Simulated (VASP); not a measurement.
Write the native input for VASP 6.6.1 that does the following.

- Task: single point
- Functional: LDA
- Potentials or basis: VASP PAW LDA potentials, release 64 (Hf_pv, O)
- Cutoff: 600 eV
- k mesh: 8 × 8 × 8
- Occupations: gaussian, width 0.05 eV
- Spin: no spin polarisation
- Dipole correction: no
- Further INCAR settings: ALGO = Normal; EDIFF = 1e-06; NBANDS = 18

The structure of HfO2 lies in POSCAR:

```
HfO2
1.0
    0.0000000000      2.4692409717      2.4692409717
    2.4692409717      0.0000000000      2.4692409717
    2.4692409717      2.4692409717      0.0000000000
Hf O
1 2
Direct
    0.0000000000      0.0000000000      0.0000000000
    0.2500000000      0.2500000000      0.2500000000
    0.7500000000      0.7500000000      0.7500000000
```

One way to write it, as run:

INCAR

```
  PREC = Accurate
  ENCUT = 600
  EDIFF = 1E-6
  ISMEAR = 0
  SIGMA = 0.05
  LREAL = F
  LASPH = T
  NELM = 120
  ALGO = Normal
  ISIF = 2
  LWAVE = F
  LCHARG = F
  NBANDS = 18
  GGA_COMPAT = F
```

KPOINTS

```
Automatic mesh
0
Gamma
  8 8 8
```

Potentials or basis: VASP PAW LDA potentials, release 64 (Hf_pv, O).

The run is started by

```bash
$ cat potpaw_LDA.64/Hf_pv/POTCAR potpaw_LDA.64/O/POTCAR > POTCAR
$ mpirun -np 1 vasp_std > vasp.out
```

Results of the run:

```json
{
  "Pressure": "7.8 GPa",
  "Band gap on the k mesh": "3.80 eV"
}
```

Caveat: the cell stands under pressure; spin-orbit coupling is left out, which moves the levels of the heavy elements.

Run time: 9.7 s on 1 thread of Intel Xeon 8481C, with other jobs on the host, peak memory 0.15 GiB.
